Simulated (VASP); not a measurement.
# MgZr2O2: relaxation of cell and atoms with PBE

The system is MgZr2O2.

```
CELL_PARAMETERS angstrom
4.41507 0.00000 0.00000
0.00000 4.41507 0.00000
0.00000 0.00000 6.47154
ATOMIC_POSITIONS crystal
Mg 0.50000 0.50000 0.50000
Zr 0.00000 0.50000 0.50000
Zr 0.50000 0.00000 0.50000
O 0.00000 0.50000 0.00000
O 0.50000 0.00000 0.00000
```

The cell was generated, and may not be a known phase.

```json
{"Program": "VASP 6.6.1", "Task": "relaxation of cell and atoms", "Functional": "PBE", "Potentials or basis": "VASP PAW PBE potentials, release 64 (Mg, Zr_sv, O)", "Cutoff": "600 eV", "k mesh": "4 × 4 × 4", "Occupations": "gaussian, width 0.1 eV", "Spin": "no spin polarisation", "Dipole correction": "no", "Further INCAR settings": "ALGO = Normal; EDIFF = 1e-06; IBRION = 2; EDIFFG = -0.04; NSW = 90; ISIF = 3"}
```

| Quantity | Value |
| --- | --- |
| Relaxed volume | 25.83 Å³/atom |
| Relaxed cell | a = 5.683 Å, b = 5.683 Å, c = 3.998 Å, α = 90.00°, β = 90.00°, γ = 90.00° |
| Space group after relaxing (to 0.1 Å) | P4/mmm (No. 123) |
| Pressure after relaxing | 0.0 GPa |
| Band gap on the k mesh | zero (bands 19 and 20 overlap by 0.19 eV) |

Final structure:
```
Mg Zr O
1.0
     5.68313    0.00000    0.00000
     0.00000    5.68313    0.00000
     0.00000    0.00000    3.99814
Mg Zr O
1 2 2
Direct
  0.50000 0.50000 0.50000
  0.00000 0.50000 0.50000
  0.50000 0.00000 0.50000
  0.00000 0.50000 0.00000
  0.50000 0.00000 0.00000
```

Levels at points of the mesh, in eV from the Fermi level:
```
           k point  band 17  band 18  band 19  band 20  band 21  band 22
(0.00, 0.00, 0.00)    -2.63    -0.91    -0.65     1.09     1.09     1.23
(0.50, 0.00, 0.00)    -2.32    -1.30     0.05     0.18     0.28     0.93
(0.50, 0.50, 0.00)    -1.81    -1.81    -0.89     0.63     0.70     0.70
(0.00, 0.00, 0.50)    -3.34    -0.39    -0.36     0.83     1.35     2.08
(0.50, 0.00, 0.50)    -2.44    -0.97     0.12     0.41     0.48     1.20
(0.50, 0.50, 0.50)    -1.34    -1.34    -1.02     0.88     0.88     2.83
```

It took 15 min on 1 thread of Intel Xeon 8481C, on a shared host, peak memory 0.31 GiB.

Caveat: a cell axis changed by over 15 % at a fixed basis, so the end point is rough.
